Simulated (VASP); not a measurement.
# AgI: single point with PBEsol

Crystal: AgI.

```
CELL_PARAMETERS angstrom
0.01612 3.22491 3.22491
3.22491 0.01612 3.22491
3.24104 3.24104 0.00000
ATOMIC_POSITIONS crystal
Ag 0.00000 0.00000 0.00000
I 0.75000 0.75000 0.75000
```

```
Program                : VASP 6.6.1
Task                   : single point
Functional             : PBEsol
Potentials or basis    : VASP PAW PBE potentials, release 64 (Ag, I)
Cutoff                 : 500 eV
k mesh                 : 8 × 8 × 8
Occupations            : gaussian, width 0.05 eV
Spin                   : no spin polarisation
Dipole correction      : no
Further INCAR settings : ALGO = Normal; EDIFF = 1e-06; NBANDS = 16
```

| Item | Value |
| --- | --- |
| Pressure | 0.0 GPa |
| Largest force | 0.043 eV/Å |
| Band gap on the k mesh | 1.18 eV |

Forces on the atoms (eV/Å):
```
Ag   0.000  0.000 -0.043
I    0.000  0.000  0.043
```

Stress tensor (GPa, compression positive):
```
-0.02 -0.28  0.00
-0.28 -0.02  0.00
 0.00  0.00 -0.02
```

Levels at points of the mesh, in eV from the valence-band top:
```tsv
k point	band 6	band 7	band 8	band 9	band 10	band 11	band 12	band 13
(0.00, 0.00, 0.00)	-3.19	-0.03	-0.02	0.00	1.18	5.56	5.62	5.67
(0.50, 0.00, 0.00)	-3.16	-3.04	-0.80	-0.78	2.61	6.07	6.12	7.11
(0.50, 0.50, 0.00)	-3.07	-2.72	-1.93	-1.84	3.40	3.74	8.42	9.59
(0.00, 0.00, 0.50)	-3.16	-3.04	-0.77	-0.75	2.64	6.10	6.15	7.07
(0.50, 0.00, 0.50)	-3.07	-2.72	-1.89	-1.89	3.41	3.74	8.41	9.61
```

It took 61 s on 1 thread of AMD EPYC 9R45 96-Core Processor (Zen 5), with other jobs on the host, peak memory 0.24 GiB.

Caveat: the PAW data sets were made with another functional, which shifts forces and pressure a little; spin-orbit coupling is left out, which moves the levels of the heavy elements.
